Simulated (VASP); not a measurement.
## TiB4: single point with PBE

Crystal: TiB4.

```
Ti B
1.0
     1.55651   -4.36525    0.00000
     1.55651    4.36525    0.00000
     0.00000    0.00000    3.06343
Ti B
1 4
Direct
  0.00000 0.00000 0.00000
  0.59608 0.40392 0.50000
  0.29900 0.70100 0.00000
  0.70100 0.29900 0.00000
  0.40392 0.59608 0.50000
```

```
Program                : VASP 6.6.1
Task                   : single point
Functional             : PBE
Potentials or basis    : VASP PAW PBE potentials, release 64 (Ti_sv, B)
Cutoff                 : 520 eV
k mesh                 : 12 × 12 × 12
Occupations            : gaussian, width 0.1 eV
Spin                   : no spin polarisation
Dipole correction      : no
Further INCAR settings : ALGO = Normal; EDIFF = 1e-06; NBANDS = 20
```

```
Pressure               : 0.1 GPa
Largest force          : 0.015 eV/Å
Band gap on the k mesh : zero (bands 12 and 13 overlap by 2.64 eV)
```

Forces in eV/Å, atoms in the order of the input:
```
Ti   0.000  0.000  0.000
B    0.000 -0.015  0.000
B    0.000  0.008  0.000
B    0.000 -0.008  0.000
B    0.000  0.015  0.000
```

Levels at points of the mesh, in eV from the Fermi level:
```tsv
k point	band 9	band 10	band 11	band 12	band 13	band 14	band 15	band 16
(0.00, 0.00, 0.00)	-2.81	-1.59	-0.23	0.93	2.09	2.55	3.38	3.44
(0.50, 0.00, 0.00)	-3.15	-2.72	-0.95	0.19	1.82	2.49	2.91	3.79
(0.50, 0.50, 0.00)	-2.55	-1.00	-0.76	-0.25	0.03	2.07	2.23	3.50
(0.00, 0.00, 0.50)	-4.53	-4.14	-2.08	-1.82	2.35	3.10	3.67	3.83
(0.50, 0.00, 0.50)	-3.91	-3.69	-3.62	-2.00	-0.93	3.06	3.35	5.19
(0.50, 0.50, 0.50)	-1.99	-0.91	-0.33	-0.17	0.76	0.90	1.62	3.31
```

Wall time 7.1 min on 1 thread of Intel(R) Xeon(R) Platinum 8488C (Sapphire Rapids), on a shared host, peak memory 0.35 GiB.
